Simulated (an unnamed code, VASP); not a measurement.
## Fe in VASP and in the unnamed code

```
CELL_PARAMETERS angstrom
2.36784 0.00000 0.00000
0.00000 2.36784 0.00000
0.00000 0.00000 2.36784
ATOMIC_POSITIONS crystal
Fe 0.00000 0.00000 0.00000
```

Alike in both runs: task electric field gradients; functional PBE; k mesh 5 × 5 × 5; occupations fermi-dirac, width 0.03 eV; collinear spin.

```csv
,VASP,unnamed code
version,VASP 6.6.1,unnamed code
potentials or method,"VASP PAW PBE potentials, release 64 (Fe)","PAW with the unnamed code's default frozen-core files, scalar-relativistic"
plane-wave cutoff (eV),520,420
valence electrons in the cell,8,16
```

|  | VASP | unnamed code | unnamed code less VASP |
| --- | --- | --- | --- |
| pressure (GPa) | -9.7 | -9.2 | +0.47 |
| net moment per atom (μB) | 1.70 | 1.70 | 0.000 |
| size of the moment on the site where the two differ most (μB) | 1.72 | 1.74 | +0.025 |

Site moments also hang on the region over which each program counts them. The functional is the same, so the differences come from potentials, cutoffs and numerics. VASP's potentials hold 8 valence electrons a cell and the unnamed code's 16, so a difference there can come from the potentials and not from the codes.

The k mesh is coarse, so the values compare programs but aren't converged.
